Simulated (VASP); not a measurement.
# SiB5 in VASP: a series of runs

The runs below take SiB5 through single point, with PBE.

Program: VASP 6.6.1. These are calculated values, not measurements. Logs are shortened: lines on timing, memory, paths and dates and some standing lists are left out, and cuts for length are marked.

## (1) The cell of the first run

It takes space group P6/mmm (No. 191, hexagonal). Conventional cell: a = 2.929 Å, b = 2.929 Å, c = 6.196 Å, α = 90.00°, β = 90.00°, γ = 120.00°. Si (site symmetry 6/mmm) has 14 B at 2.41 to 3.10 Å and 6 Si at 2.93 Å within 3.2 Å. Within 2.2 Å of B (site symmetry 3m) lie 6 B at 1.69 to 2.18 Å. Within 3.1 Å of B (site symmetry 6/mmm) lie 18 B at 2.18 to 2.93 Å and 2 Si at 3.10 Å.

The cell was generated, and may not be a known phase.

## (2) Single point, PBE

The input, INCAR:

```
  ALGO = Normal
  EDIFF = 1E-6
  ENCUT = 500
  GGA = PE
  GGA_COMPAT = False
  ISIF = 2
  ISMEAR = 0
  LASPH = True
  LCHARG = False
  LREAL = False
  LWAVE = False
  NBANDS = 18
  NELM = 120
  PREC = Accurate
  SIGMA = 0.2
```

The input, KPOINTS:

```
k-points
0
Gamma
  5 5 3
```

The input, POSCAR:

```
SiB5
1.0
    2.9292079243     -0.0000000024      0.0000000000
   -1.4646039600      2.5367684766      0.0000000000
    0.0000000000      0.0000000000      6.1956777990
Si B
1 5
Direct
    0.0000000000      0.0000000000      0.5000000000
    0.3333333333      0.6666666667      0.7777552554
    0.6666666667      0.3333333333      0.7777552554
    0.6666666667      0.3333333333      0.2222447446
    0.3333333333      0.6666666667      0.2222447446
    0.0000000000      0.0000000000      0.0000000000
```

Potentials or basis: VASP PAW PBE potentials, release 64 (Si, B).

The run is started by

```bash
$ cat potpaw_PBE.64/Si/POTCAR potpaw_PBE.64/B/POTCAR > POTCAR
$ mpirun -np 1 vasp_std > vasp.out
```

OUTCAR:

```text
EDIFF = 1E-6
   ENCUT = 500
   GGA = PE
   ISIF = 2
   ISMEAR = 0
   LASPH = True
   LREAL = False
   NELM = 120
   PREC = Accurate

 ion  position               nearest neighbor table
   1  0.000  0.000  0.500-   2 2.41   3 2.41   4 2.41   5 2.41   2 2.41   5 2.41   3 2.41   4 2.41
                             3 2.41   4 2.41   2 2.41   5 2.41
   2  0.333  0.667  0.778-   3 1.69   3 1.69   3 1.69   1 2.41   1 2.41   1 2.41
   3  0.667  0.333  0.778-   2 1.69   2 1.69   2 1.69   1 2.41   1 2.41   1 2.41
   4  0.667  0.333  0.222-   5 1.69   5 1.69   5 1.69   1 2.41   1 2.41   1 2.41
   5  0.333  0.667  0.222-   4 1.69   4 1.69   4 1.69   1 2.41   1 2.41   1 2.41
   6  0.000  0.000  0.000-

  LATTYP: Found a hexagonal cell.
 ALAT       =     2.9292079243
 C/A-ratio  =     2.1151375932

  Lattice vectors:

 A1 = (   2.9292079243,  -0.0000000024,   0.0000000000)
 A2 = (  -1.4646039600,   2.5367684766,   0.0000000000)
 A3 = (   0.0000000000,   0.0000000000,   6.1956777990)

Analysis of symmetry for initial positions (statically):
=====================================================================
 Subroutine PRICEL returns:
 Original cell was already a primitive cell.

 Routine SETGRP: Setting up the symmetry group for a
 hexagonal supercell.

 Subroutine GETGRP returns: Found 24 space group operations
 (whereof 24 operations were pure point group operations)
 out of a pool of 24 trial point group operations.

The static configuration has the point symmetry D_6h.

Analysis of symmetry for dynamics (positions and initial velocities):
=====================================================================
 Subroutine PRICEL returns:
 Original cell was already a primitive cell.

 Routine SETGRP: Setting up the symmetry group for a
 hexagonal supercell.

 Subroutine GETGRP returns: Found 24 space group operations
 (whereof 24 operations were pure point group operations)
 out of a pool of 24 trial point group operations.

The dynamic configuration has the point symmetry D_6h.

 Subroutine INISYM returns: Found 24 space group operations
 (whereof 24 operations are pure point group operations),
 and found     1 'primitive' translations

----------------------------------------------------------------------------------------

                                     Primitive cell

  volume of cell :      46.0384

  direct lattice vectors                    reciprocal lattice vectors
     2.929207924 -0.000000002  0.000000000     0.341389217  0.197101156  0.000000000
    -1.464603960  2.536768477  0.000000000     0.000000000  0.394202313  0.000000000
     0.000000000  0.000000000  6.195677799     0.000000000  0.000000000  0.161402841

  length of vectors
     2.929207924  2.929207924  6.195677799     0.394202313  0.394202313  0.161402841

  position of ions in fractional coordinates (direct lattice)
     0.000000000  0.000000000  0.500000000
     0.333333333  0.666666667  0.777755255
     0.666666667  0.333333333  0.777755255
     0.666666667  0.333333333  0.222244745
     0.333333333  0.666666667  0.222244745
     0.000000000  0.000000000  0.000000000

  ion indices of the primitive-cell ions
   primitive index   ion index
                 1           1
                 2           2
                 3           3
                 4           4
                 5           5
                 6           6

----------------------------------------------------------------------------------------

 KPOINTS: k-points

Automatic generation of k-mesh.
 Grid dimensions read from file:
 generate k-points for:    5    5    3

 Generating k-lattice:

  Cartesian coordinates                     Fractional coordinates (reciprocal lattice)
     0.068277843  0.039420231  0.000000000     0.200000000  0.000000000  0.000000000
     0.000000000  0.078840463  0.000000000     0.000000000  0.200000000  0.000000000
     0.000000000  0.000000000  0.053800947     0.000000000  0.000000000  0.333333333

  Length of vectors
     0.078840463  0.078840463  0.053800947

  Shift w.r.t. Gamma in fractional coordinates (k-lattice)
     0.000000000  0.000000000  0.000000000

 Subroutine IBZKPT returns following result:
 ===========================================

 Found     10 irreducible k-points:

 Following reciprocal coordinates:
            Coordinates               Weight
  0.000000  0.000000  0.000000      1.000000
  0.200000  0.000000  0.000000      6.000000
  0.400000  0.000000  0.000000      6.000000
  0.200000  0.200000  0.000000      6.000000
  0.400000  0.200000  0.000000      6.000000
  0.000000  0.000000  0.333333      2.000000
  0.200000  0.000000  0.333333     12.000000
  0.400000  0.000000  0.333333     12.000000
  0.200000  0.200000  0.333333     12.000000
  0.400000  0.200000  0.333333     12.000000
   k-points           NKPTS =     10   k-points in BZ     NKDIM =     10   number of bands    NBANDS=     18
   number of dos      NEDOS =    301   number of ions     NIONS =      6
   total plane-waves  NPLWV =  27648
   dimension x,y,z NGX =    24 NGY =   24 NGZ =   48
   dimension x,y,z NGXF=    48 NGYF=   48 NGZF=   96
   ions per type =               1   5
   NGX,Y,Z   is equivalent  to a cutoff of  13.62, 13.62, 12.88 a.u.
   NGXF,Y,Z  is equivalent  to a cutoff of  27.24, 27.24, 25.76 a.u.
 SYSTEM =  unknown system
   PREC   = accura    normal or accurate (medium, high low for compatibility)
   ISTART =      0    job   : 0-new  1-cont  2-samecut
   ICHARG =      2    charge: 1-file 2-atom 10-const
   ISPIN  =      1    spin polarized calculation?
   LNONCOLLINEAR =      F non collinear calculations
   LSORBIT =      F    spin-orbit coupling
   LASPH  =      T    aspherical Exc in radial PAW
   ENCUT  =  500.0 eV  36.75 Ry    6.06 a.u.   5.34  5.34 11.30*2*pi/ulx,y,z
   NELM   =    120;   NELMIN=  2; NELMDL= -5     # of ELM steps
   EDIFF  = 0.1E-05   stopping-criterion for ELM
   LREAL  =      F    real-space projection
   EDIFFG = 0.1E-04   stopping-criterion for IOM
   NSW    =      0    number of steps for IOM
   IBRION =     -1    ionic relax: 0-MD 1-quasi-New 2-CG
   NFREE  =      0    steps in history (QN), initial steepest desc. (CG)
   ISIF   =      2    stress and relaxation
   ISYM   =      2    0-nonsym 1-usesym 2-fastsym
   POTIM  = 0.5000    time-step for ionic-motion
   TEBEG  =    0.0;   TEEND  =   0.0 temperature during run
   PSTRESS=    0.0 pullay stress
   NELECT =      19.0000    total number of electrons
   NUPDOWN=      -1.0000    fix difference up-down
   EMIN   =  10.00;   EMAX   =-10.00  energy-range for DOS
   EFERMI =   0.00;   METHOD = LEGACY
   ISMEAR =     0;   SIGMA  =   0.20  broadening in eV -4-tet -1-fermi 0-gaus
   EFERMI_NEDOS =   21; number of points for ismear=-14 and -15
   IALGO  =     38    algorithm
   IMIX   =      4    mixing-type and parameters
     AMIX     =   0.40;   BMIX     =  1.00
     AMIX_MAG =   1.60;   BMIX_MAG =  1.00
  volume/ion in A,a.u.               =       7.67        51.78
  Fermi-wavevector in a.u.,A,eV,Ry     =   1.218857  2.303306 20.212983  1.485612
  Thomas-Fermi vector in A             =   2.354129
   LORBIT       =      0    0 simple, 1 ext, 2 COOP (PROOUT), +10 PAW based schemes
   GGA     = PE    functional components
   LHFCALC =     F    Hartree Fock is set to
   AEXX    =    0.0000 exact exchange contribution
   IVDW    =     0    specifies the selected vdW correction
   LEPSILON=     F    determine dielectric tensor
   LRPA    =     F    only Hartree local field effects (RPA)
 non-spin polarized calculation
 Gauss-broadening in eV      SIGMA  =   0.20
  energy-cutoff  :      500.00
  volume of cell :       46.04
 maximum number of plane-waves:      1199
 NGX is ok and might be reduce to    24
   NGX = 11   NGY = 11   NGZ = 23

 number of electron      19.0000000 magnetization

 Free energy of the ion-electron system (eV)
  ---------------------------------------------------
  ext. energy  EPLUGINS =         0.00000000
  ---------------------------------------------------
  free energy    TOTEN  =       -34.15848805 eV

  energy without entropy =      -34.14281248  energy(sigma->0) =      -34.15065026

 E-fermi :   9.0640     XC(G=0): -12.1650

 val. band max:        8.9301507758   @ k =   0.2000   0.2000   0.3333
 cond. band min:       9.7084339500   @ k =   0.2000   0.0000   0.0000
 fundamental gap:      0.7782831742
 Fermi energy:         9.0639661596

 k-point     1 :       0.0000    0.0000    0.0000
  band No.  band energies     occupation
      1      -7.4143      2.00000
      2      -4.6543      2.00000
      3      -3.4040      2.00000
      4       4.0648      2.00000
      5       8.0000      2.00000
      6       8.0000      2.00000
[... 10 lines left out ...]
     17      16.7743      0.00000
     18      16.8064      0.00000

 k-point     2 :       0.2000    0.0000    0.0000
  band No.  band energies     occupation
      1      -6.6449      2.00000
      2      -3.9442      2.00000
      3      -2.5482      2.00000
      4       4.1675      2.00000
      5       4.8725      2.00000
      6       5.8361      2.00000
[... 10 lines left out ...]
     17      17.3017      0.00000
     18      17.8430      0.00000

 k-point     3 :       0.4000    0.0000    0.0000
  band No.  band energies     occupation
      1      -4.3656      2.00000
      2      -1.8554      2.00000
      3      -0.6552      2.00000
      4       0.0028      2.00000
      5       1.6733      2.00000
      6       4.2492      2.00000
[... 10 lines left out ...]
     17      16.1405      0.00000
     18      17.5201      0.00000

 k-point     4 :       0.2000    0.2000    0.0000
  band No.  band energies     occupation
      1      -5.1203      2.00000
      2      -2.5394      2.00000
      3      -0.8470      2.00000
      4       2.0553      2.00000
      5       2.1125      2.00000
      6       4.0906      2.00000
[... 10 lines left out ...]
     17      16.0278      0.00000
     18      17.5612      0.00000

 k-point     5 :       0.4000    0.2000    0.0000
  band No.  band energies     occupation
      1      -2.2721      2.00000
      2      -1.9910      2.00000
      3      -0.1282      2.00000
      4       0.6199      2.00000
      5       1.3346      2.00000
      6       2.2238      2.00000
[... 10 lines left out ...]
     17      16.0404      0.00000
     18      17.7598      0.00000

 k-point     6 :       0.0000    0.0000    0.3333
  band No.  band energies     occupation
      1      -7.0532      2.00000
      2      -5.9602      2.00000
      3      -1.3968      2.00000
      4       1.6752      2.00000
      5       8.1454      2.00000
      6       8.1454      2.00000
[... 10 lines left out ...]
     17      17.2205      0.00000
     18      17.3298      0.00000

 k-point     7 :       0.2000    0.0000    0.3333
  band No.  band energies     occupation
      1      -6.2887      2.00000
      2      -5.1941      2.00000
      3      -0.5948      2.00000
      4       2.4669      2.00000
      5       4.4096      2.00000
      6       5.4781      2.00000
[... 10 lines left out ...]
     17      16.7711      0.00000
     18      17.5104      0.00000

 k-point     8 :       0.4000    0.0000    0.3333
  band No.  band energies     occupation
      1      -4.0280      2.00000
      2      -2.9313      2.00000
      3      -0.3535      2.00000
      4       0.7199      2.00000
      5       1.8969      2.00000
      6       4.4249      2.00000
[... 10 lines left out ...]
     17      16.4618      0.00000
     18      17.0745      0.00000

 k-point     9 :       0.2000    0.2000    0.3333
  band No.  band energies     occupation
      1      -4.7760      2.00000
      2      -3.6774      2.00000
      3       0.9830      2.00000
      4       2.3142      2.00000
      5       2.3506      2.00000
      6       3.4295      2.00000
[... 10 lines left out ...]
     17      17.1092      0.00000
     18      18.1150      0.00000

 k-point    10 :       0.4000    0.2000    0.3333
  band No.  band energies     occupation
      1      -1.9516      2.00000
      2      -1.6876      2.00000
      3      -0.9371      2.00000
      4      -0.4704      2.00000
      5       1.5962      2.00000
      6       2.7100      2.00000
[... 10 lines left out ...]
     17      17.1102      0.00000
     18      18.0307      0.00000

------------------------ aborting loop because EDIFF is reached ----------------------------------------

  FORCE on cell =-STRESS in cart. coord.  units (eV):
  Direction    XX          YY          ZZ          XY          YZ          ZX
  --------------------------------------------------------------------------------------
  -------------------------------------------------------------------------------------
  Total        0.0985382      0.0985382      0.1205992      0.0000000      0.0000000      0.0000000
  in kB        3.4292202      3.4292202      4.1969636      0.0000000      0.0000000      0.0000000
  external PRESSURE =       3.6851346 kB  Pullay stress =       0.0000000 kB

 VOLUME and BASIS-vectors are now :
 -----------------------------------------------------------------------------
  energy-cutoff  :      500.00
  volume of cell :       46.04
      direct lattice vectors                 reciprocal lattice vectors
     2.929207924 -0.000000002  0.000000000     0.341389217  0.197101156  0.000000000
    -1.464603960  2.536768477  0.000000000     0.000000000  0.394202313  0.000000000
     0.000000000  0.000000000  6.195677799     0.000000000  0.000000000  0.161402841

 POSITION                                       TOTAL-FORCE (eV/Angst)
 -----------------------------------------------------------------------------------
      0.00000      0.00000      3.09784        -0.000000      0.000000      0.000000
      0.00000      1.69118      4.81872         0.000000     -0.000000      0.003800
      1.46460      0.84559      4.81872        -0.000000      0.000000      0.003800
      1.46460      0.84559      1.37696         0.000000      0.000000     -0.003800
      0.00000      1.69118      1.37696        -0.000000     -0.000000     -0.003800
      0.00000      0.00000      0.00000        -0.000000      0.000000      0.000000
 -----------------------------------------------------------------------------------
    total drift:                                0.000000      0.000000     -0.000000

  FREE ENERGIE OF THE ION-ELECTRON SYSTEM (eV)
  ---------------------------------------------------
  free  energy   TOTEN  =       -34.1584880476 eV

  energy  without entropy=      -34.1428124805  energy(sigma->0) =      -34.15065026
```

Wall time 6.8 s (1 thread of Intel Xeon Platinum 8375C at 2.90GHz (Ice Lake), shared host); peak memory 0.15 GiB.

What came out:

```yaml
Free_energy: -34.1585 eV
Pressure: 0.4 GPa
Largest_force: 0.004 eV/Å
Band_gap_on_the_k_mesh: zero (an odd number of electrons rules out a gap without spin polarisation)
```

Forces in eV/Å, atoms in the order of the input:
```
Si   0.000  0.000  0.000
B    0.000  0.000  0.004
B    0.000  0.000  0.004
B    0.000  0.000 -0.004
B    0.000  0.000 -0.004
B    0.000  0.000  0.000
```

Levels at points of the mesh, in eV from the Fermi level:
```csv
k point,band 5,band 6,band 7,band 8,band 9,band 10,band 11,band 12,band 13,band 14
"(0.00, 0.00, 0.00)",-1.06,-1.06,-1.00,-0.29,-0.29,1.27,1.27,5.78,5.78,5.81
```

Caveat: the k points lie up to 0.50 Å⁻¹ apart, too coarse for converged energies and pressures of a metal.

## (3) Single point, PBE

This run uses another cell than the first one, of 8.23 Å³/atom.

The input, INCAR:

```
PREC = Accurate
ENCUT = 500
EDIFF = 1E-6
ISMEAR = 0
SIGMA = 0.2
LREAL = F
LASPH = T
NELM = 120
ALGO = Normal
ISIF = 2
LWAVE = F
LCHARG = T
GGA = PE
LELF = T
LVHAR = T
NBANDS = 18
GGA_COMPAT = F
```

The input, KPOINTS:

```
regular mesh
0
Gamma
  5 5 3
```

The input, POSCAR:

```
SiB5
1.0
    3.5549313030     -0.0000000027      0.0000000000
   -1.7774656491      3.0786608184      0.0000000000
    0.0000000000      0.0000000000      4.5120747782
Si B
1 5
Direct
    0.6666666667      0.3333333333      0.0000000000
    0.3333333333      0.6666666667      0.0000000000
    0.1667996347      0.8332003653      0.5000000000
    0.1667996347      0.3335992695      0.5000000000
    0.6664007305      0.8332003653      0.5000000000
    0.0000000000      0.0000000000      0.0000000000
```

Potentials or basis: VASP PAW PBE potentials, release 64 (Si, B).

The run is started by

```bash
$ cat potpaw_PBE.64/Si/POTCAR potpaw_PBE.64/B/POTCAR > POTCAR
$ mpirun -np 1 vasp_std > vasp.out
```

Run time: 9 s. Hardware: 1 thread of Intel Xeon Platinum 8375C at 2.90GHz (Ice Lake), shared host; peak memory 0.16 GiB.

Results (log left out):

```
Free energy            : -31.7499 eV
Pressure               : -0.2 GPa
Largest force          : 0.032 eV/Å
Band gap on the k mesh : zero (an odd number of electrons rules out a gap without spin polarisation)
```

Forces in eV/Å, atoms in the order of the input:
```
Si   0.000  0.000  0.000
B    0.000  0.000  0.000
B   -0.028  0.016  0.000
B    0.000 -0.032  0.000
B    0.028  0.016  0.000
B    0.000  0.000  0.000
```

Stress tensor (GPa, compression positive):
```
-0.32  0.00  0.00
 0.00 -0.32  0.00
 0.00  0.00 -0.07
```

Levels at points of the mesh, in eV from the Fermi level:
```csv
k point,band 8,band 9,band 10,band 11,band 12,band 13
"(0.00, 0.00, 0.00)",-3.69,-0.30,-0.30,1.78,2.31,3.42
```

Caveat: the k points lie up to 0.46 Å⁻¹ apart, too coarse for converged energies and pressures of a metal.

(Part 1 of 2 ends here.)

The gap in the log of VASP goes by the Fermi energy; the results here count the filled bands.